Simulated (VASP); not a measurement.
Wanted: the native input for a VASP 6.6.1 run.

- Task: single point
- Functional: PBE
- Dispersion: D3(BJ)
- Potentials or basis: VASP PAW PBE potentials, release 64 (Zn, O)
- Cutoff: 520 eV
- k mesh: 9 × 9 × 1
- Occupations: gaussian, width 0.05 eV
- Spin: no spin polarisation
- Dipole correction: yes
- Further INCAR settings: ALGO = Normal; EDIFF = 1e-06; NBANDS = 26; NELMDL = -8

The structure of ZnO lies in POSCAR:

```
ZnO
1.0
    3.2718507662      0.0000000000      0.0000000000
   -1.6359253831      2.8335058809      0.0000000000
    0.0000000000      0.0000000000     17.5000000000
Zn O
2 2
Direct
    0.3333333333      0.6666666667      0.2571428571
    0.3333333333      0.6666666667      0.5600000000
    0.6666666667      0.3333333333      0.2571428571
    0.0000000000      1.0000000000      0.5600000000
```

One way to write it, as run:

INCAR

```
SYSTEM = ZnO
PREC = Accurate ; ENCUT = 520
EDIFF = 1E-6 ; ISMEAR = 0
SIGMA = 0.05 ; LREAL = .False.
LASPH = .True. ; NELM = 120
ALGO = Normal ; ISIF = 2
LWAVE = .False. ; LCHARG = .False.
LDIPOL = .True. ; IDIPOL = 3
DIPOL = 0.5 0.5 0.409 ; GGA = PE
IVDW = 12 ; NBANDS = 26
GGA_COMPAT = .False. ; NELMDL = -8
```

KPOINTS

```
Automatic mesh
0
Gamma
  9 9 1
  0 0 0
```

Potentials or basis: VASP PAW PBE potentials, release 64 (Zn, O).

Run with:

```sh
$ cat potpaw_PBE.64/Zn/POTCAR potpaw_PBE.64/O/POTCAR > POTCAR
$ mpirun -np 1 vasp_std > vasp.out
```

It gave:

```
Largest force              : 0.025 eV/Å
Band gap on the k mesh     : 1.49 eV
Dispersion energy per atom : -0.091 eV
```

It took 37 s on 1 thread of Intel Xeon 8481C, on a shared host, peak memory 0.29 GiB.
